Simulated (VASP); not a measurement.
A run of VASP 6.6.1:

File INCAR:

```
SYSTEM = Zn16HSe16
ALGO     = Normal         ! electronic algorithm
EDIFF    = 1E-6           ! SCF threshold, eV
ENCUT    = 400            ! plane-wave cutoff, eV
GGA      = PE             ! functional
GGA_COMPAT= .False.      
ISIF     = 2              ! what is computed and relaxed
ISMEAR   = 0              ! smearing method
ISPIN    = 2              ! spin polarisation
LASPH    = .True.         ! aspherical terms in the spheres
LCHARG   = .False.        ! write CHGCAR
LORBIT   = 11             ! projections on sites
LREAL    = Auto         
LWAVE    = .False.        ! write WAVECAR
MAGMOM   = 0 0.01 0.01 0 0 0.07 0 0.01 0.01 0.01 0 0 0.01 0.01 0.01 0.01 0.01 0 0.01 0 0 0.01 0.01 0 0 0.03 0 0 0.01 0.01 0 0 0.35 ! initial moments
NBANDS   = 170            ! bands
NELM     = 200            ! most SCF steps
NUPDOWN  = 1.0            ! fixed moment
PREC     = Accurate       ! precision mode
SIGMA    = 0.01           ! smearing width, eV
```

KPOINTS

```
Automatic mesh
0
Gamma
  1 1 1
  0.25 0.25 0.25
```

File POSCAR:

```
Zn16HSe16
1.0
   -5.6648850000      5.6648850000     -5.6648850000
    5.6648850000      5.6648850000      5.6648850000
    5.6648850000     -5.6648850000     -5.6648850000
Zn Se H
16 16 1
Direct
   -0.0030581500      0.0003793559      0.0005276259
   -0.0021900302      0.2500000000      0.7493122881
   -0.0021900302      0.4993122881      0.5000000000
   -0.0030581500      0.7505276259      0.2503793559
    0.2465624940      0.0001482699      0.7496206441
    0.2510100771      0.2500000000      0.5000000000
    0.2465624940      0.4996206441      0.2501482699
    0.2499219901      0.7504021256      0.0004021256
    0.4962200287     -0.0081904495      0.5000000000
    0.4962200287      0.2500000000      0.2418095505
    0.4964142241      0.4998517301     -0.0005276259
    0.4964142241      0.7494723741      0.7498517301
    0.7484976817      0.0006877119      0.2506877119
    0.7495198645      0.2500000000     -0.0004021256
    0.7544104782      0.5081904495      0.7581904495
    0.7495198645      0.7495978744      0.5000000000
   -0.0014482007      0.0008605352      0.2508605352
   -0.0017911365      0.2500000000     -0.0009011233
    0.0001062078      0.5015892330      0.7515892330
   -0.0017911365      0.7490988767      0.5000000000
    0.2461020123     -0.0013890270     -0.0010889280
    0.2476912641      0.2500000000      0.7491394648
    0.2476912641      0.4991394648      0.5000000000
    0.2461020123      0.7489110720      0.2486109730
    0.4974910393      0.0003000989      0.7513890270
    0.5117420259      0.2500000000      0.5000000000
    0.4974910393      0.5013890270      0.2503000989
    0.4991099868      0.7509011233      0.0009011233
    0.7485169747     -0.0015892330      0.5000000000
    0.7485169747      0.2500000000      0.2484107670
    0.7471909404      0.4996999011      0.0010889280
    0.7471909404      0.7510889280      0.7496999011
    0.7001487022      0.2500000000      0.5000000000
```

Potentials or basis: VASP PAW PBE potentials, release 64 (Zn, Se, H).

Run with:

```bash
$ cat potpaw_PBE.64/Zn/POTCAR potpaw_PBE.64/Se/POTCAR potpaw_PBE.64/H/POTCAR > POTCAR
$ mpirun -np 1 vasp_std > vasp.out
```

Hardware: 1 thread of AMD EPYC 7R13, on a shared host.

Q: Estimate the wall time of this run.

A: Wall time 16 min on 1 thread of AMD EPYC 7R13, on a shared host, peak memory 0.81 GiB. Counts: scf iterations 17, k points 1.
